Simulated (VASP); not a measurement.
# TaAs (P4/nmm) in VASP: single point with PBE

Aim: the single point of TaAs with PBE.

Program: VASP 6.6.1. These are calculated values, not measurements. Logs are shortened: lines on timing, memory, paths and dates and some standing lists are left out, and cuts for length are marked.

## 1. The cell of the first run

Symmetry: P4/nmm, No. 129, tetragonal system. Conventional cell: a = 4.182 Å, b = 4.182 Å, c = 6.043 Å, α = 90.00°, β = 90.00°, γ = 90.00°. Within 3.4 Å of Ta (site symmetry -4m2) lie 4 As at 2.60 Å and 4 Ta at 2.96 Å. As (site symmetry 4mm) has 4 Ta at 2.60 Å within 3.4 Å.

## 2. Single point, PBE

POSCAR

```
TaAs
1.0
    4.1820551621      0.0000000000      0.0000000000
    0.0000000000      4.1820551621      0.0000000000
    0.0000000000      0.0000000000      6.0431262967
Ta As
2 2
Direct
    0.0000000000      0.0000000000      0.0000000000
    0.5000000000      0.5000000000      0.0000000000
    0.5000000000      0.0000000000      0.7445882959
    0.0000000000      0.5000000000      0.2554117041
```

INCAR.step1

```
PREC = Accurate
ENCUT = 520
EDIFF = 1E-7
ISMEAR = 0
SIGMA = 0.1
LREAL = F
LASPH = T
NELM = 100
ALGO = Normal
ISIF = 2
LWAVE = F
LCHARG = T
LMAXMIX = 4
GGA = PE
NBANDS = 24
```

KPOINTS.step1

```
regular mesh
0
Gamma
  12 12 8
```

INCAR.step2

```
PREC = Accurate
ENCUT = 520
EDIFF = 1E-7
ISMEAR = -5
SIGMA = 0.1
LREAL = F
LASPH = T
NELM = 100
ALGO = Normal
ISIF = 2
LWAVE = F
LCHARG = F
LMAXMIX = 4
GGA = PE
LORBIT = 11
NBANDS = 24
NEDOS = 2001
ICHARG = 11
```

KPOINTS.step2

```
regular mesh
0
Gamma
  18 18 12
```

Potentials or basis: VASP PAW PBE potentials, release 64 (Ta_pv, As).

Command:

```
$ cat potpaw_PBE.64/Ta_pv/POTCAR potpaw_PBE.64/As/POTCAR > POTCAR
$ cp INCAR.step1 INCAR
$ cp KPOINTS.step1 KPOINTS
$ mpirun -np 1 vasp_std > vasp.out
$ cp INCAR.step2 INCAR
$ cp KPOINTS.step2 KPOINTS
$ mpirun -np 1 vasp_std > vasp.out
```

OUTCAR:

```text
PREC = Accurate
   ENCUT = 520
   EDIFF = 1E-7
   ISMEAR = -5
   LREAL = F
   LASPH = T
   NELM = 100
   ISIF = 2
   GGA = PE
   LORBIT = 11
   ICHARG = 11

 ion  position               nearest neighbor table
   1  0.000  0.000  0.000-   3 2.60   4 2.60   4 2.60   3 2.60   2 2.96   2 2.96   2 2.96   2 2.96

   2  0.500  0.500  0.000-   3 2.60   4 2.60   3 2.60   4 2.60   1 2.96   1 2.96   1 2.96   1 2.96

   3  0.500  0.000  0.745-   1 2.60   2 2.60   2 2.60   1 2.60
   4  0.000  0.500  0.255-   1 2.60   2 2.60   1 2.60   2 2.60

  LATTYP: Found a simple tetragonal cell.
 ALAT       =     4.1820551621
 C/A-ratio  =     1.4450135310

  Lattice vectors:

 A1 = (   4.1820551621,   0.0000000000,   0.0000000000)
 A2 = (   0.0000000000,   4.1820551621,   0.0000000000)
 A3 = (   0.0000000000,   0.0000000000,   6.0431262967)

Analysis of symmetry for initial positions (statically):
=====================================================================
 Subroutine PRICEL returns:
 Original cell was already a primitive cell.

 Routine SETGRP: Setting up the symmetry group for a
 simple tetragonal supercell.

 Subroutine GETGRP returns: Found 16 space group operations
 (whereof  8 operations were pure point group operations)
 out of a pool of 16 trial point group operations.

The static configuration has the point symmetry D_2d.
 The point group associated with its full space group is D_4h.

Analysis of symmetry for dynamics (positions and initial velocities):
=====================================================================
 Subroutine PRICEL returns:
 Original cell was already a primitive cell.

 Routine SETGRP: Setting up the symmetry group for a
 simple tetragonal supercell.

 Subroutine GETGRP returns: Found 16 space group operations
 (whereof  8 operations were pure point group operations)
 out of a pool of 16 trial point group operations.

The dynamic configuration has the point symmetry D_2d.
 The point group associated with its full space group is D_4h.

 Subroutine INISYM returns: Found 16 space group operations
 (whereof  8 operations are pure point group operations),
 and found     1 'primitive' translations

----------------------------------------------------------------------------------------

                                     Primitive cell

  volume of cell :     105.6918

  direct lattice vectors                    reciprocal lattice vectors
     4.182055162  0.000000000  0.000000000     0.239116884  0.000000000  0.000000000
     0.000000000  4.182055162  0.000000000     0.000000000  0.239116884  0.000000000
     0.000000000  0.000000000  6.043126297     0.000000000  0.000000000  0.165477263

  length of vectors
     4.182055162  4.182055162  6.043126297     0.239116884  0.239116884  0.165477263

  position of ions in fractional coordinates (direct lattice)
     0.000000000  0.000000000  0.000000000
     0.500000000  0.500000000  0.000000000
     0.500000000  0.000000000  0.744588296
     0.000000000  0.500000000  0.255411704

  ion indices of the primitive-cell ions
   primitive index   ion index
                 1           1
                 2           2
                 3           3
                 4           4

----------------------------------------------------------------------------------------

 KPOINTS: regular mesh

Automatic generation of k-mesh.
 Grid dimensions read from file:
 generate k-points for:   18   18   12

 Generating k-lattice:

  Cartesian coordinates                     Fractional coordinates (reciprocal lattice)
     0.013284271  0.000000000  0.000000000     0.055555556  0.000000000  0.000000000
     0.000000000  0.013284271  0.000000000     0.000000000  0.055555556  0.000000000
     0.000000000  0.000000000  0.013789772     0.000000000  0.000000000  0.083333333

  Length of vectors
     0.013284271  0.013284271  0.013789772

  Shift w.r.t. Gamma in fractional coordinates (k-lattice)
     0.000000000  0.000000000  0.000000000

 TETIRR: Found   5832 inequivalent tetrahedra from    23328

 Subroutine IBZKPT returns following result:
 ===========================================

 Found    385 irreducible k-points:

 Following reciprocal coordinates:
            Coordinates               Weight
  0.000000  0.000000  0.000000      1.000000
  0.055556  0.000000  0.000000      4.000000
  0.111111  0.000000  0.000000      4.000000
  0.166667  0.000000  0.000000      4.000000
  0.222222  0.000000  0.000000      4.000000
  0.277778  0.000000  0.000000      4.000000
[... 16 lines left out ...]
  0.277778  0.111111  0.000000      8.000000
  0.333333  0.111111  0.000000      8.000000
 [... further k-points ...]
   k-points           NKPTS =    385   k-points in BZ     NKDIM =    385   number of bands    NBANDS=     24
   number of dos      NEDOS =   2001   number of ions     NIONS =      4
   total plane-waves  NPLWV =  49152
   dimension x,y,z NGX =    32 NGY =   32 NGZ =   48
   dimension x,y,z NGXF=    64 NGYF=   64 NGZF=   96
   ions per type =               2   2
   NGX,Y,Z   is equivalent  to a cutoff of  12.72, 12.72, 13.20 a.u.
   NGXF,Y,Z  is equivalent  to a cutoff of  25.44, 25.44, 26.41 a.u.
 SYSTEM =  unknown system
   PREC   = accura    normal or accurate (medium, high low for compatibility)
   ISTART =      0    job   : 0-new  1-cont  2-samecut
   ICHARG =     11    charge: 1-file 2-atom 10-const
   ISPIN  =      1    spin polarized calculation?
   LNONCOLLINEAR =      F non collinear calculations
   LSORBIT =      F    spin-orbit coupling
   LASPH  =      T    aspherical Exc in radial PAW
   ENCUT  =  520.0 eV  38.22 Ry    6.18 a.u.   7.78  7.78 11.24*2*pi/ulx,y,z
   NELM   =    100;   NELMIN=  2; NELMDL=  0     # of ELM steps
   EDIFF  = 0.1E-06   stopping-criterion for ELM
   LREAL  =      F    real-space projection
   EDIFFG = 0.1E-05   stopping-criterion for IOM
   NSW    =      0    number of steps for IOM
   IBRION =     -1    ionic relax: 0-MD 1-quasi-New 2-CG
   NFREE  =      0    steps in history (QN), initial steepest desc. (CG)
   ISIF   =      2    stress and relaxation
   ISYM   =      2    0-nonsym 1-usesym 2-fastsym
   POTIM  = 0.5000    time-step for ionic-motion
   TEBEG  =    0.0;   TEEND  =   0.0 temperature during run
   PSTRESS=    0.0 pullay stress
   NELECT =      32.0000    total number of electrons
   NUPDOWN=      -1.0000    fix difference up-down
   EMIN   =  10.00;   EMAX   =-10.00  energy-range for DOS
   EFERMI =   0.00;   METHOD = LEGACY
   ISMEAR =    -5;   SIGMA  =   0.10  broadening in eV -4-tet -1-fermi 0-gaus
   EFERMI_NEDOS =   21; number of points for ismear=-14 and -15
   IALGO  =     38    algorithm
   IMIX   =      4    mixing-type and parameters
     AMIX     =   0.40;   BMIX     =  1.00
     AMIX_MAG =   1.60;   BMIX_MAG =  1.00
  volume/ion in A,a.u.               =      26.42       178.31
  Fermi-wavevector in a.u.,A,eV,Ry     =   1.099287  2.077351 16.441715  1.208432
  Thomas-Fermi vector in A             =   2.235679
   LORBIT       =     11    0 simple, 1 ext, 2 COOP (PROOUT), +10 PAW based schemes
   GGA     = PE    functional components
   LHFCALC =     F    Hartree Fock is set to
   AEXX    =    0.0000 exact exchange contribution
   IVDW    =     0    specifies the selected vdW correction
   LEPSILON=     F    determine dielectric tensor
   LRPA    =     F    only Hartree local field effects (RPA)
 non-spin polarized calculation
 Fermi weights with tetrahedron method with Bloechl corrections
  energy-cutoff  :      520.00
  volume of cell :      105.69
 maximum number of plane-waves:      2864
 NGX is ok and might be reduce to    32

 number of electron      31.9999995 magnetization

 Free energy of the ion-electron system (eV)
  ---------------------------------------------------
  ext. energy  EPLUGINS =         0.00000000
  ---------------------------------------------------
  free energy    TOTEN  =       -32.55450808 eV

  energy without entropy =      -32.55450808  energy(sigma->0) =      -32.55450808

 E-fermi :   2.9049     XC(G=0):  -9.4211

 val. band max:        2.9173401561   @ k =   0.4444   0.0556   0.3333
 cond. band min:       2.8958451399   @ k =   0.5000   0.0000   0.5000
 fundamental gap:     -0.0214950162
 Fermi energy:         2.9049047441

 k-point     1 :       0.0000    0.0000    0.0000
  band No.  band energies     occupation
      1     -32.0115      2.00000
      2     -31.9275      2.00000
      3     -31.9275      2.00000
      4     -31.8682      2.00000
      5     -31.4059      2.00000
      6     -31.4059      2.00000
[... 16 lines left out ...]
     23       8.1432      0.00000
     24       8.1432      0.00000

 k-point     2 :       0.0556    0.0000    0.0000
  band No.  band energies     occupation
      1     -32.0104      2.00000
      2     -31.9242      2.00000
      3     -31.9237      2.00000
      4     -31.8692      2.00000
      5     -31.4107      2.00000
      6     -31.4101      2.00000
[... 16 lines left out ...]
     23       8.1243      0.00000
     24       8.1253      0.00000

 k-point     3 :       0.1111    0.0000    0.0000
  band No.  band energies     occupation
      1     -32.0071      2.00000
      2     -31.9145      2.00000
      3     -31.9123      2.00000
      4     -31.8723      2.00000
      5     -31.4249      2.00000
      6     -31.4223      2.00000
[... 16 lines left out ...]
     23       8.0459      0.00000
     24       8.0694      0.00000
[... 514 lines left out ...]
 k-point    23 :       0.2778    0.1111    0.0000
  band No.  band energies     occupation
      1     -31.9827      2.00000
      2     -31.9185      2.00000
      3     -31.8951      2.00000
      4     -31.7483      2.00000
      5     -31.6092      2.00000
      6     -31.4295      2.00000
[... 16 lines left out ...]
     23       7.2693      0.00000
     24       7.4112      0.00000

 k-point    24 :       0.3333    0.1111    0.0000
  band No.  band energies     occupation
      1     -31.9727      2.00000
      2     -31.9044      2.00000
      3     -31.8976      2.00000
      4     -31.7039      2.00000
      5     -31.6576      2.00000
      6     -31.4556      2.00000
[... 16 lines left out ...]
     23       7.1149      0.00000
     24       7.3005      0.00000

 [... further k-points ...]

------------------------ aborting loop because EDIFF is reached ----------------------------------------

  FORCE on cell =-STRESS in cart. coord.  units (eV):
  Direction    XX          YY          ZZ          XY          YZ          ZX
  --------------------------------------------------------------------------------------
  -------------------------------------------------------------------------------------
  Total        0.0802364      0.0802364      0.2748927      0.0000000      0.0000000     -0.0000000
  in kB        1.2163004      1.2163004      4.1670871      0.0000000      0.0000000     -0.0000000
  external PRESSURE =       2.1998960 kB  Pullay stress =       0.0000000 kB

 VOLUME and BASIS-vectors are now :
 -----------------------------------------------------------------------------
  energy-cutoff  :      520.00
  volume of cell :      105.69
      direct lattice vectors                 reciprocal lattice vectors
     4.182055162  0.000000000  0.000000000     0.239116884  0.000000000  0.000000000
     0.000000000  4.182055162  0.000000000     0.000000000  0.239116884  0.000000000
     0.000000000  0.000000000  6.043126297     0.000000000  0.000000000  0.165477263

 POSITION                                       TOTAL-FORCE (eV/Angst)
 -----------------------------------------------------------------------------------
      0.00000      0.00000      0.00000         0.000000      0.000000      0.000000
      2.09103      2.09103      0.00000         0.000000     -0.000000      0.000000
      2.09103      0.00000      4.49964        -0.000000      0.000000     -0.020103
      0.00000      2.09103      1.54349         0.000000      0.000000      0.020103
 -----------------------------------------------------------------------------------
    total drift:                                0.000000     -0.000000     -0.000000

  FREE ENERGIE OF THE ION-ELECTRON SYSTEM (eV)
  ---------------------------------------------------
  free  energy   TOTEN  =       -32.5545080836 eV

  energy  without entropy=      -32.5545080836  energy(sigma->0) =      -32.55450808

 total charge

# of ion       s       p       d       tot
------------------------------------------
    1        0.326   6.159   2.342   8.826
    2        0.326   6.159   2.342   8.826
    3        1.230   1.569   0.051   2.849
    4        1.230   1.569   0.051   2.849
--------------------------------------------------
tot          3.111  15.455   4.785  23.350
```

It took 15 min on 1 thread of AMD EPYC 7R13 (Zen 3), shared host; peak memory 0.85 GiB.

What came out:

```
Valence electrons inside the program's atomic spheres : Ta 8.83; As 2.85
```

Caveat: spin-orbit coupling is left out, which moves the levels of the heavy elements; this functional lacks dispersion, which binds layers or chains, so the pressure and a relaxed spacing across them are unreliable.
